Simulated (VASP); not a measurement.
A run of VASP 6.6.1 is set up as follows.

INCAR

```
SYSTEM = As
ALGO = Normal
DIPOL = 0.5 0.5 0.587
EDIFF = 1E-6
ENCUT = 400
GGA = PE
GGA_COMPAT = .False.
IDIPOL = 3
ISIF = 2
ISMEAR = 0
IVDW = 13
LASPH = .True.
LCHARG = .False.
LDIPOL = .True.
LREAL = .False.
LWAVE = .False.
NBANDS = 24
NELM = 120
NELMDL = -8
PREC = Accurate
SIGMA = 0.04
```

Contents of KPOINTS:

```
k-points
0
Gamma
  6 6 1
  0 0 0
```

File POSCAR:

```
As
1.0
    6.2057344793      0.0000000000      0.0000000000
   -3.1028672396      5.3743237082      0.0000000000
    0.0000000000      0.0000000000     19.6000000000
As
6
Direct
    0.6666670000      0.6666670000      0.5511743640
    0.3344054234      0.9983974166      0.5511663406
    1.0027191852      0.3343733057      0.5511727274
    0.3344716003      0.3319960658      0.6222828090
    1.0002564707      0.6666080507      0.6222671330
    0.6690632569      1.0008366525      0.6222732077
```

Potentials or basis: VASP PAW PBE potentials, release 64 (As).

Command:

```bash
$ cat potpaw_PBE.64/As/POTCAR > POTCAR
$ mpirun -np 1 vasp_std > vasp.out
```

**Question.** Predict the largest force.

**Answer.** 0.102 eV/Å.

**Question.** Estimate the band gap on the k mesh.

**Answer.** 1.58 eV.

**Question.** What does it give for the dispersion energy per atom?

**Answer.** -0.245 eV.

Forces in eV/Å, atoms in the order of the input:
```
As   0.040 -0.013 -0.093
As  -0.009  0.041 -0.092
As  -0.031 -0.028 -0.093
As   0.000  0.022  0.092
As   0.018 -0.011  0.093
As  -0.019 -0.011  0.093
```

The PBE+D4 single point behind this (6 atoms in its input) took 5 min of wall time on one MPI rank of AMD EPYC 7R13 (Zen 3). The host was shared with other jobs.
